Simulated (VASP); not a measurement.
# BrO2 (fluorite type) (Fm-3m) in VASP: notebook

BrO2 (fluorite type) is run at these levels: r2SCAN, PBE; tasks: single point.

Everything below comes from runs of VASP 6.6.1. Logs are shortened: lines on timing, memory, paths and dates and some standing lists are left out, and cuts for length are marked.

### 1 The cell of the first run

It takes space group Fm-3m (No. 225, cubic). The conventional cell has a = 5.200 Å, b = 5.200 Å, c = 5.200 Å, α = 90.00°, β = 90.00°, γ = 90.00°. Within 3.0 Å of Br (site symmetry m-3m) lie 8 O at 2.25 Å. O (site symmetry -43m) has 4 Br at 2.25 Å and 6 O at 2.60 Å within 3.0 Å.

### 2 Single point, r2SCAN

POSCAR reads:

```
BrO2
1.0
    0.0000000000      2.6002244905      2.6002244905
    2.6002244905      0.0000000000      2.6002244905
    2.6002244905      2.6002244905      0.0000000000
Br O
1 2
Direct
    0.0000000000      0.0000000000      0.0000000000
    0.2500000000      0.2500000000      0.2500000000
    0.7500000000      0.7500000000      0.7500000000
```

INCAR.step1 reads:

```
PREC     = Accurate       # precision mode
ENCUT    = 660            # plane-wave cutoff, eV
ISMEAR   = -1             # smearing method
SIGMA    = 0.1            # smearing width, eV
LREAL    = False          # projectors in reciprocal space
LASPH    = True           # aspherical terms in the spheres
NELM     = 120            # most SCF steps
NBANDS   = 16             # bands
GGA      = PE             # functional
ALGO     = Normal         # electronic algorithm
EDIFF    = 1E-5           # SCF threshold, eV
LWAVE    = True           # write WAVECAR
LCHARG   = False          # write CHGCAR
GGA_COMPAT= False
```

INCAR.step2 reads:

```
PREC     = Accurate       # precision mode
ENCUT    = 660            # plane-wave cutoff, eV
EDIFF    = 1E-6           # SCF threshold, eV
ISMEAR   = -1             # smearing method
SIGMA    = 0.1            # smearing width, eV
LREAL    = False          # projectors in reciprocal space
LASPH    = True           # aspherical terms in the spheres
NELM     = 120            # most SCF steps
ALGO     = Normal         # electronic algorithm
ISIF     = 2              # what is computed and relaxed
LWAVE    = False          # write WAVECAR
LCHARG   = True           # write CHGCAR
METAGGA  = R2SCAN         # meta-GGA
LMIXTAU  = True         
LELF     = True           # ELF
LVHAR    = True         
NBANDS   = 16             # bands
ISTART   = 1            
GGA_COMPAT= False
```

KPOINTS reads:

```
regular mesh
0
Gamma
  11 11 11
```

Potentials or basis: VASP PAW PBE potentials, release 64 (Br, O).

Run with:

```console
> cat potpaw_PBE.64/Br/POTCAR potpaw_PBE.64/O/POTCAR > POTCAR
> cp INCAR.step1 INCAR
> mpirun -np 1 vasp_std > vasp.out
> cp INCAR.step2 INCAR
> mpirun -np 1 vasp_std > vasp.out
```

OUTCAR:

```text
PREC = Accurate
   ENCUT = 660
   EDIFF = 1E-6
   ISMEAR = -1
   LREAL = False
   LASPH = True
   NELM = 120
   ISIF = 2
   METAGGA = R2SCAN
   ISTART = 1

 ion  position               nearest neighbor table
   1  0.000  0.000  0.000-   3 2.25   3 2.25   3 2.25   2 2.25   2 2.25   2 2.25   3 2.25   2 2.25

   2  0.250  0.250  0.250-   1 2.25   1 2.25   1 2.25   1 2.25
   3  0.750  0.750  0.750-   1 2.25   1 2.25   1 2.25   1 2.25

  LATTYP: Found a face centered cubic cell.
 ALAT       =     5.2004489810

  Lattice vectors:

 A1 = (   0.0000000000,   2.6002244905,   2.6002244905)
 A2 = (   2.6002244905,   0.0000000000,   2.6002244905)
 A3 = (   2.6002244905,   2.6002244905,   0.0000000000)

Analysis of symmetry for initial positions (statically):
=====================================================================
 Subroutine PRICEL returns:
 Original cell was already a primitive cell.

 Routine SETGRP: Setting up the symmetry group for a
 face centered cubic supercell.

 Subroutine GETGRP returns: Found 48 space group operations
 (whereof 48 operations were pure point group operations)
 out of a pool of 48 trial point group operations.

The static configuration has the point symmetry O_h .

Analysis of symmetry for dynamics (positions and initial velocities):
=====================================================================
 Subroutine PRICEL returns:
 Original cell was already a primitive cell.

 Routine SETGRP: Setting up the symmetry group for a
 face centered cubic supercell.

 Subroutine GETGRP returns: Found 48 space group operations
 (whereof 48 operations were pure point group operations)
 out of a pool of 48 trial point group operations.

The dynamic configuration has the point symmetry O_h .

 Subroutine INISYM returns: Found 48 space group operations
 (whereof 48 operations are pure point group operations),
 and found     1 'primitive' translations

----------------------------------------------------------------------------------------

                                     Primitive cell

  volume of cell :      35.1611

  direct lattice vectors                    reciprocal lattice vectors
     0.000000000  2.600224491  2.600224491    -0.192291089  0.192291089  0.192291089
     2.600224491  0.000000000  2.600224491     0.192291089 -0.192291089  0.192291089
     2.600224491  2.600224491  0.000000000     0.192291089  0.192291089 -0.192291089

  length of vectors
     3.677272740  3.677272740  3.677272740     0.333057937  0.333057937  0.333057937

[... 82 lines left out ...]
   EDIFF  = 0.1E-05   stopping-criterion for ELM
   LREAL  =      F    real-space projection
   EDIFFG = 0.1E-04   stopping-criterion for IOM
   NSW    =      0    number of steps for IOM
   IBRION =     -1    ionic relax: 0-MD 1-quasi-New 2-CG
   NFREE  =      0    steps in history (QN), initial steepest desc. (CG)
   ISIF   =      2    stress and relaxation
   ISYM   =      2    0-nonsym 1-usesym 2-fastsym
   POTIM  = 0.5000    time-step for ionic-motion
   TEBEG  =    0.0;   TEEND  =   0.0 temperature during run
   PSTRESS=    0.0 pullay stress
   NELECT =      19.0000    total number of electrons
   NUPDOWN=      -1.0000    fix difference up-down
   EMIN   =  10.00;   EMAX   =-10.00  energy-range for DOS
   EFERMI =   0.00;   METHOD = LEGACY
   ISMEAR =    -1;   SIGMA  =   0.10  broadening in eV -4-tet -1-fermi 0-gaus
   EFERMI_NEDOS =   21; number of points for ismear=-14 and -15
   IALGO  =     38    algorithm
   IMIX   =      4    mixing-type and parameters
     AMIX     =   0.40;   BMIX     =  1.00
     AMIX_MAG =   1.60;   BMIX_MAG =  1.00
  volume/ion in A,a.u.               =      11.72        79.09
  Fermi-wavevector in a.u.,A,eV,Ry     =   1.333435  2.519827 24.191824  1.778049
  Thomas-Fermi vector in A             =   2.462294
   LORBIT       =      0    0 simple, 1 ext, 2 COOP (PROOUT), +10 PAW based schemes
   METAGGA = R2SCAN    functional components
   LHFCALC =     F    Hartree Fock is set to
   AEXX    =    0.0000 exact exchange contribution
   IVDW    =     0    specifies the selected vdW correction
   LEPSILON=     F    determine dielectric tensor
   LRPA    =     F    only Hartree local field effects (RPA)
 non-spin polarized calculation
  energy-cutoff  :      660.00
  volume of cell :       35.16
 maximum number of plane-waves:      1375
   NGX = 15   NGY = 15   NGZ = 15

 number of electron      19.0000002 magnetization

 Free energy of the ion-electron system (eV)
  ---------------------------------------------------
  ext. energy  EPLUGINS =         0.00000000
  ---------------------------------------------------
  free energy    TOTEN  =       -21.32710198 eV

  energy without entropy =      -21.28969002  energy(sigma->0) =      -21.30839600

 E-fermi :   4.9999     XC(G=0): -11.7363

 val. band max:        4.9527605401   @ k =   0.0909   0.0909   0.0000
 cond. band min:       5.0228156390   @ k =  -0.1818   0.0909   0.0000
 fundamental gap:      0.0700550989
 Fermi energy:         4.9998856996

 k-point     1 :       0.0000    0.0000    0.0000
  band No.  band energies     occupation
      1     -17.9742      2.00000
      2     -13.2033      2.00000
      3      -8.8793      2.00000
      4      -0.4215      2.00000
      5      -0.4215      2.00000
      6      -0.4214      2.00000
[... 433 lines left out ...]
      3     -10.6693      2.00000
      4      -1.8433      2.00000
      5      -1.7694      2.00000
      6      -1.3784      2.00000
[... 8 lines left out ...]
     15      17.8626      0.00000
     16      21.8437      0.00000

 [... further k-points ...]

------------------------ aborting loop because EDIFF is reached ----------------------------------------

  FORCE on cell =-STRESS in cart. coord.  units (eV):
  Direction    XX          YY          ZZ          XY          YZ          ZX
  --------------------------------------------------------------------------------------
  -------------------------------------------------------------------------------------
  Total        0.5007785      0.5007785      0.5007785      0.0000000      0.0000000      0.0000000
  in kB       22.8188471     22.8188471     22.8188471      0.0000000      0.0000000      0.0000000
  external PRESSURE =      22.8188471 kB  Pullay stress =       0.0000000 kB

 VOLUME and BASIS-vectors are now :
 -----------------------------------------------------------------------------
  energy-cutoff  :      660.00
  volume of cell :       35.16
      direct lattice vectors                 reciprocal lattice vectors
     0.000000000  2.600224491  2.600224491    -0.192291089  0.192291089  0.192291089
     2.600224491  0.000000000  2.600224491     0.192291089 -0.192291089  0.192291089
     2.600224491  2.600224491  0.000000000     0.192291089  0.192291089 -0.192291089

 POSITION                                       TOTAL-FORCE (eV/Angst)
 -----------------------------------------------------------------------------------
      0.00000      0.00000      0.00000        -0.000000     -0.000000     -0.000000
      1.30011      1.30011      1.30011        -0.000000     -0.000000      0.000000
      3.90034      3.90034      3.90034         0.000000      0.000000     -0.000000
 -----------------------------------------------------------------------------------
    total drift:                               -0.000000     -0.000000      0.000000

  FREE ENERGIE OF THE ION-ELECTRON SYSTEM (eV)
  ---------------------------------------------------
  free  energy   TOTEN  =       -21.3271019818 eV

  energy  without entropy=      -21.2896900239  energy(sigma->0) =      -21.30839600
```

Wall time 2 min (1 thread of Intel Xeon (Emerald Rapids), shared host); peak memory 0.21 GiB.

Results:

```yaml
Free_energy: -21.3271 eV
Pressure: 2.3 GPa
Band_gap_on_the_k_mesh: zero (an odd number of electrons rules out a gap without spin polarisation)
```

Caveat: the PAW data sets were made with another functional, which shifts forces and pressure a little; an odd number of electrons without spin polarisation forces a metal; a magnetic or distorted state may lie lower.

### 3 Single point, PBE

This run uses another cell than the first one, of 11.84 Å³/atom.

INCAR reads:

```
  PREC = Accurate
  ENCUT = 600
  EDIFF = 1E-6
  ISMEAR = -1
  SIGMA = 0.06122561905347299
  LREAL = False
  LASPH = True
  NELM = 120
  ALGO = Normal
  ISIF = 2
  LWAVE = False
  LCHARG = True
  GGA = PE
  LELF = True
  LVHAR = True
  NBANDS = 16
  GGA_COMPAT = False
```

KPOINTS reads:

```
regular mesh
0
Gamma
  18 18 18
```

POSCAR reads:

```
BrO2
1.0
    0.0000000000      2.6093162585      2.6093162585
    2.6093162585      0.0000000000      2.6093162585
    2.6093162585      2.6093162585      0.0000000000
Br O
1 2
Direct
    0.0000000000      0.0000000000      0.0000000000
    0.2500000000      0.2500000000      0.2500000000
    0.7500000000      0.7500000000      0.7500000000
```

Potentials or basis: VASP PAW PBE potentials, release 64 (Br, O).

Run with:

```console
> cat potpaw_PBE.64/Br/POTCAR potpaw_PBE.64/O/POTCAR > POTCAR
> mpirun -np 1 vasp_std > vasp.out
```

OUTCAR:

```text
PREC = Accurate
   ENCUT = 600
   EDIFF = 1E-6
   ISMEAR = -1
   LREAL = False
   LASPH = True
   NELM = 120
   ISIF = 2
   GGA = PE

 ion  position               nearest neighbor table
   1  0.000  0.000  0.000-   3 2.26   3 2.26   3 2.26   2 2.26   3 2.26   2 2.26   2 2.26   2 2.26

   2  0.250  0.250  0.250-   1 2.26   1 2.26   1 2.26   1 2.26
   3  0.750  0.750  0.750-   1 2.26   1 2.26   1 2.26   1 2.26

  LATTYP: Found a face centered cubic cell.
 ALAT       =     5.2186325170
[... 649 lines left out ...]

  FORCE on cell =-STRESS in cart. coord.  units (eV):
  Direction    XX          YY          ZZ          XY          YZ          ZX
  --------------------------------------------------------------------------------------
  -------------------------------------------------------------------------------------
  Total        1.0359008      1.0359008      1.0359008     -0.0000000     -0.0000000      0.0000000
  in kB       46.7109369     46.7109369     46.7109369     -0.0000000     -0.0000000      0.0000000
  external PRESSURE =      46.7109369 kB  Pullay stress =       0.0000000 kB

 VOLUME and BASIS-vectors are now :
 -----------------------------------------------------------------------------
  energy-cutoff  :      600.00
  volume of cell :       35.53
      direct lattice vectors                 reciprocal lattice vectors
     0.000000000  2.609316258  2.609316258    -0.191621080  0.191621080  0.191621080
     2.609316258  0.000000000  2.609316258     0.191621080 -0.191621080  0.191621080
     2.609316258  2.609316258  0.000000000     0.191621080  0.191621080 -0.191621080

 POSITION                                       TOTAL-FORCE (eV/Angst)
 -----------------------------------------------------------------------------------
      0.00000      0.00000      0.00000        -0.000000      0.000000      0.000000
      1.30466      1.30466      1.30466         0.000000      0.000000      0.000000
      3.91397      3.91397      3.91397        -0.000000     -0.000000     -0.000000
 -----------------------------------------------------------------------------------
    total drift:                               -0.000000     -0.000000      0.000000

  FREE ENERGIE OF THE ION-ELECTRON SYSTEM (eV)
  ---------------------------------------------------
  free  energy   TOTEN  =        -8.2774528488 eV

  energy  without entropy=       -8.2621552176  energy(sigma->0) =       -8.26980403
```

OSZICAR:

```text
N       E                     dE             d eps       ncg     rms          rms(c)
DAV:   1     0.881001873221E+02    0.88100E+02   -0.10891E+04  6240   0.122E+03
DAV:   2    -0.821084950468E+01   -0.96311E+02   -0.92819E+02  8008   0.246E+02
DAV:   3    -0.113468160037E+02   -0.31360E+01   -0.31259E+01  8184   0.443E+01
DAV:   4    -0.113597373366E+02   -0.12921E-01   -0.12921E-01  7720   0.311E+00
DAV:   5    -0.113598082276E+02   -0.70891E-04   -0.70890E-04  8240   0.214E-01    0.220E+01
DAV:   6    -0.876934703438E+01    0.25905E+01   -0.11188E+01  6280   0.293E+01    0.221E+01
DAV:   7    -0.827948399895E+01    0.48986E+00   -0.15684E+00  6528   0.110E+01    0.177E+01
DAV:   8    -0.838185170674E+01   -0.10237E+00   -0.81276E-01  6760   0.783E+00    0.245E+01
DAV:   9    -0.827663660113E+01    0.10522E+00   -0.34065E-01  6600   0.505E+00    0.317E-01
DAV:  10    -0.827738933753E+01   -0.75274E-03   -0.75782E-03  7984   0.708E-01    0.605E-02
DAV:  11    -0.827743797414E+01   -0.48637E-04   -0.86997E-05  7448   0.764E-02    0.151E-01
DAV:  12    -0.827745153196E+01   -0.13558E-04   -0.33301E-05  6768   0.572E-02    0.102E-01
DAV:  13    -0.827745271833E+01   -0.11864E-05   -0.13471E-06  6936   0.938E-03    0.202E-02
DAV:  14    -0.827745284882E+01   -0.13049E-06   -0.75032E-07  5648   0.722E-03
   1 F= -.82774528E+01 E0= -.82698040E+01  d E =-.152976E-01
```

Run time: 1.8 min. Hardware: 1 thread of Intel Xeon (Emerald Rapids), shared host; peak memory 0.26 GiB.

Results:

```yaml
Free_energy: -8.2775 eV
Pressure: 4.7 GPa
Band_gap_on_the_k_mesh: zero (an odd number of electrons rules out a gap without spin polarisation)
```

Levels at points of the mesh, in eV from the Fermi level:
```tsv
k point	band 7	band 8	band 9	band 10	band 11	band 12
(0.00, 0.00, 0.00)	-4.57	-4.57	-4.57	-0.23	-0.23	-0.23
(0.50, 0.00, 0.00)	-3.72	-3.72	-1.69	1.00	1.00	1.23
(0.50, 0.50, 0.00)	-2.32	-1.86	-1.86	-1.37	1.87	1.87
```

Caveat: the cell stands under pressure; an odd number of electrons without spin polarisation forces a metal; a magnetic or distorted state may lie lower.

(Continued in part 2 of 2.)

The gap in the log of VASP goes by the Fermi energy; the results here count the filled bands.